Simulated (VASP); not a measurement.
A run of VASP 6.6.1 is set up as follows.

The input INCAR:

```
SYSTEM = Si
PREC = Accurate
ENCUT = 520
EDIFF = 1E-7
ISMEAR = -1
SIGMA = 0.05
LREAL = Auto
LASPH = .TRUE.
NELM = 80
ALGO = Normal
ISIF = 2
LWAVE = .FALSE.
LCHARG = .FALSE.
GGA = CA
NBANDS = 163
```

The input KPOINTS:

```
regular mesh
0
G
  1 1 1
  0 0 0
```

The input POSCAR:

```
Si
1.0
   10.8600000000      0.0000000000      0.0000000000
    0.0000000000     10.8600000000      0.0000000000
    0.0000000000      0.0000000000     10.8600000000
Si
63
Direct
    0.5013142726     -0.0013497238     -0.0032672192
    0.6232111418      0.1249716390      0.1238479742
    0.7495978821      0.2515623389      0.0014156538
    0.8721872007      0.3819567219      0.1316523020
    0.7508713628      0.0002238490      0.2488911602
    0.8748741252      0.1253083794      0.3748332413
    0.0007314917      0.0010618785     -0.0007250460
    0.1240949355      0.1274546961      0.1254931860
    0.2498679558      0.2501172192     -0.0002277164
    0.3725076427      0.3758650092      0.1255472376
    0.4990534991      0.4990760589     -0.0003957643
    0.6246387661      0.6248083794      0.1245721915
    0.7501547882      0.7499019337     -0.0002752302
    0.8751429098      0.8757591160      0.1242709024
    0.2505810313      0.0008357274      0.2482992634
    0.3757526703      0.1240942910      0.3747844383
    0.4989953959      0.2500953039      0.2490652855
    0.6247592081      0.3750984346      0.3745673112
    0.7479548803      0.5136466851      0.2632198895
    0.8373383978      0.6660523941      0.4143257827
    0.5062610497     -0.0066189687      0.4964838858
    0.6272655617      0.1214237569      0.6222784530
    0.7501356354      0.2500465009      0.4995422652
    0.8749957643      0.3749782689      0.6251177716
    0.7532624309     -0.0079926335      0.7417746777
    0.8744034991      0.1233125230      0.8729535912
   -0.0018409761      0.5015896869      0.0028337017
    0.1169139963      0.6276666667      0.1326029466
    0.2472624309      0.7498367403      0.0021635359
    0.3751534991      0.8760704420      0.1232918969
   -0.0018243094      0.2531629834      0.2513169429
    0.1171739411      0.3826305709      0.3773984346
    0.2466517495      0.5016294659      0.2513885820
    0.3745585635      0.6251673112      0.3747774401
    0.4997020258      0.7491459484      0.2489616022
    0.6351417127      0.8647785451      0.3717681400
    0.0009628913      0.0002688766      0.4986770718
    0.1257589319      0.1251388582      0.6264183241
    0.2474893186      0.2520874770      0.4996918969
    0.3751582873      0.3736046961      0.6256929098
    0.4996479742      0.4993435543      0.4988630755
    0.6335525783      0.6221330571      0.6160325046
    0.8783126151      0.8627667587      0.6124209945
    0.2527519337     -0.0012446593      0.7484029466
    0.3751871087      0.1248102210      0.8744475138
    0.5013372928      0.2470201657      0.7482610497
    0.6234521179      0.3739127072      0.8745871087
    0.7507376611      0.4992976059      0.7500029466
    0.8748848987      0.6252137201      0.8749882136
   -0.0135397790      0.7533692449      0.2633810313
    0.1256852670      0.8759261510      0.3743731123
   -0.0136637201      0.5139193370      0.5024933702
    0.1254931860      0.6247583794      0.6253970534
    0.2499324125      0.7499127072      0.4995376611
    0.3780721915      0.8728433702      0.6225021179
    0.0004475138      0.2499332413      0.7507003683
    0.1240823204      0.3758285451      0.8770860958
    0.2504089319      0.4985988029      0.7504077348
    0.3752465009      0.6249267956      0.8742355433
    0.5053666667      0.7469298343      0.7440582873
    0.6272228361      0.8726765193      0.8712632597
    0.0009258748      0.7490902394      0.7499788214
    0.1259920810      0.8765432781      0.8747591160
```

Potentials or basis: VASP PAW LDA potentials, release 64 (Si).

Run with:

```sh
$ cat potpaw_LDA.64/Si/POTCAR > POTCAR
$ mpirun -np 1 vasp_gam > vasp.out
```

**Question.** Predict the largest force.

**Answer.** 0.393 eV/Å.

**Question.** Estimate the pressure.

**Answer.** -2.1 GPa.

Stress tensor (GPa, compression positive):
```
-2.03  0.56  0.50
 0.56 -2.14 -0.62
 0.50 -0.62 -2.10
```

Caveat: the k points lie up to 0.58 Å⁻¹ apart.

Time and hardware: the LDA single point behind this (63 atoms in its input) took 4.2 min of wall time on one MPI rank of Intel Xeon Platinum 8488C (Sapphire Rapids). The host was shared with other jobs, which can slow a run.
